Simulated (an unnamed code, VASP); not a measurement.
# One calculation of GaSb, two programs

INCAR

```
SYSTEM = GaSb
PREC = Accurate
ENCUT = 520
EDIFF = 1E-6
ISMEAR = 0
SIGMA = 0.15
LREAL = .False.
LASPH = .True.
NELM = 60
ALGO = Normal
ISIF = 2
LWAVE = .False.
LCHARG = .False.
GGA = PE
NBANDS = 16
```

The input KPOINTS:

```
regular mesh
0
Gamma
  16 16 16
  0 0 0
```

The input POSCAR:

```
GaSb
1.0
   -1.5014311622      2.6336901929      3.0270961083
    1.5014311622     -2.6336901929      3.0270961083
    1.5014311622      2.6336901929     -3.0270961083
Ga Sb
1 1
Direct
    0.0000000000      0.0000000000      0.0000000000
    0.5000000000      0.5000000000      0.0000000000
```

Input for the unnamed code:

```yaml
crystal:
  lattice:
    - [-1.5014311622, 2.6336901929, 3.0270961083]
    - [1.5014311622, -2.6336901929, 3.0270961083]
    - [1.5014311622, 2.6336901929, -3.0270961083]
  atoms:
    - { symbol: Ga, position: [0.0, 0.0, 0.0] }
    - { symbol: Sb, position: [0.5, 0.5, 0.0] }
basis:
  ecutwfc: 420
kpoints:
  mp_grid: { grid: [16, 16, 16] }
hamiltonian:
  xc: pbe
  pseudopotentials: { kind: paw, paw: { folder: soft_1 } }
scf:
  occupations: { method: gaussian, width: 0.15 }
output:
  forces: true
  stress: true
  eigenvalues: true
```

Change from the starting cell: strain +e along x and -e along y -0.0400, strain +e along z and -e/2 along x and y +0.0500.

Alike in both runs: task single point; functional PBE; k mesh 16 × 16 × 16; occupations gaussian, width 0.15 eV; no spin polarisation.

```csv
,VASP,unnamed code
version,VASP 6.6.1,unnamed code
potentials or method,"VASP PAW PBE potentials, release 64 (Ga_d, Sb)","scalar-relativistic, plane waves, PAW"
plane-wave cutoff (eV),520,420
valence electrons in the cell,18,28
```

|  | VASP | unnamed code | unnamed code less VASP |
| --- | --- | --- | --- |
| gap on the k mesh at the Fermi level (eV) | none | none | - |
| pressure (GPa) | 1.2 | 1.1 | -0.02 |
| traceless stress, the component that is largest in VASP (GPa) | -5.47 | -5.46 | +0.007 |

A gap of «none» marks a metal or a gap that the smearing closes. VASP's potentials hold 18 valence electrons a cell and the unnamed code's 28, so a difference there can come from the potentials and not from the codes.

Neither program's run includes spin-orbit coupling.

Time and hardware:

- unnamed code: 11 s of wall time on 2 threads of an Intel Xeon Platinum 8488C (Sapphire Rapids), started by `dft run input.yaml --threads 2 --pin off --max-ram 4096MiB --backend cpu --events-out ev --progress --plain --runs-dir out`.

Each time is that of a single run on a host shared with other jobs, which can slow it. A run may also have computed things that aren't shown. The unnamed code was a development build. These times show the scale of the cost.
